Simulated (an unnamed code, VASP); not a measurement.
# Sb in VASP and in the unnamed code

```
Sb
1.0
     3.35664    0.00000    0.00000
    -1.67832    2.90694    0.00000
     0.00000    0.00000   11.36609
Sb
4
Direct
  0.00000 0.00000 0.00000
  0.00000 0.00000 0.50000
  0.33333 0.66667 0.25000
  0.66667 0.33333 0.75000
```

Alike in both runs: task single point; functional LDA; k mesh 13 × 13 × 4; occupations fermi-dirac, width 0.1 eV; no spin polarisation.

```csv
,VASP,unnamed code
version,VASP 6.6.1,unnamed code
potentials or method,"VASP PAW LDA potentials, release 64 (Sb), cutoff 520 eV","plane waves (420 eV) with PAW, scalar-relativistic"
valence electrons in the cell,20,60
```

|  | VASP | unnamed code | unnamed code less VASP |
| --- | --- | --- | --- |
| pressure (GPa) | -4.3 | -4.4 | -0.05 |
| traceless stress, the component that is largest in VASP (GPa) | -0.08 | -0.08 | +0.007 |

LDA's correlation is that of Perdew and Zunger in VASP and of Perdew and Wang (1992) in the unnamed code. VASP's potentials hold 20 valence electrons a cell and the unnamed code's 60, so a difference there can come from the potentials and not from the codes.

Neither program's run includes spin-orbit coupling.

Run times:

|  | VASP | unnamed code |
| --- | --- | --- |
| wall time | not given | 6.1 s |
| run on | 1 core | 2 threads |
| processor | AMD EPYC 7R13 (Zen 3) | Arm Neoverse V1 |
| launch command | `mpirun -np 1 vasp_std > vasp.out` | `dft run input.yaml --threads 2 --pin off --max-ram 5120MiB --backend cpu --events-out ev --progress --plain --runs-dir out` |

Each run was timed once on a host shared with other jobs, which can slow it. A time includes anything else that the run computed. The unnamed code was a development build.
